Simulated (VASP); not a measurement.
Set up this calculation in VASP 6.6.1, as the native input.

```yaml
Task: single point
Functional: r2SCAN
Potentials_or_basis: VASP PAW PBE potentials, release 64 (Mo_sv, Se, S)
Cutoff: 440 eV
k_mesh: 12 × 12 × 1
Occupations: gaussian, width 0.02 eV
Spin: no spin polarisation
Dipole_correction: yes
Further_INCAR_settings: ALGO = Normal; EDIFF = 1e-06; NBANDS = 20
```

System: MoSeS, a slab with vacuum.

```xyz
3
Lattice="3.2512 0.0000 0.0000 -1.6256 2.8156 0.0000 0.0000 0.0000 26.4637" Properties=species:S:1:pos:R:3 pbc="T T T"
Mo    0.0000    0.0000   13.3197
Se    0.0000    1.8771   11.6159
S     0.0000    1.8771   14.8478
```

These files were run (other wordings do the same):

POSCAR

```
MoSeS
1.0
    3.2512252150      0.0000000000      0.0000000000
   -1.6256126070      2.8156436300      0.0000000000
    0.0000000000      0.0000000000     26.4637467560
Mo Se S
1 1 1
Direct
    0.0000000000      0.0000000000      0.5033200088
    0.3333333333      0.6666666667      0.4389377210
    0.3333333333      0.6666666667      0.5610622790
```

INCAR.step1

```
  PREC = Accurate
  ENCUT = 440
  ISMEAR = 0
  SIGMA = 0.02
  LREAL = False
  LASPH = True
  NELM = 120
  LDIPOL = True
  IDIPOL = 3
  DIPOL = 0.5 0.5 0.501
  NBANDS = 20
  GGA = PE
  ALGO = Normal
  EDIFF = 1E-5
  LWAVE = True
  LCHARG = False
  GGA_COMPAT = False
  NELMDL = -8
```

INCAR.step2

```
  PREC = Accurate
  ENCUT = 440
  EDIFF = 1E-6
  ISMEAR = 0
  SIGMA = 0.02
  LREAL = False
  LASPH = True
  NELM = 120
  ALGO = Normal
  ISIF = 2
  LWAVE = False
  LCHARG = True
  LDIPOL = True
  IDIPOL = 3
  DIPOL = 0.5 0.5 0.501
  METAGGA = R2SCAN
  LMIXTAU = True
  LELF = True
  LVHAR = True
  LVACPOTAV = True
  NBANDS = 20
  ISTART = 1
  GGA_COMPAT = False
```

KPOINTS

```
regular mesh
0
Gamma
  12 12 1
```

Potentials or basis: VASP PAW PBE potentials, release 64 (Mo_sv, Se, S).

Launch:

```bash
$ cat potpaw_PBE.64/Mo_sv/POTCAR potpaw_PBE.64/Se/POTCAR potpaw_PBE.64/S/POTCAR > POTCAR
$ cp INCAR.step1 INCAR
$ mpirun -np 1 vasp_std > vasp.out
$ cp INCAR.step2 INCAR
$ mpirun -np 1 vasp_std > vasp.out
```

Results of the run:

```yaml
Largest_force: 0.245 eV/Å
Band_gap_on_the_k_mesh: 1.64 eV (least direct gap 1.67 eV)
```

Caveat: the PAW data sets were made with another functional, which shifts forces and pressure a little.

Wall time 6.2 min on 1 thread of Intel Xeon 8481C, on a shared host, peak memory 0.41 GiB.
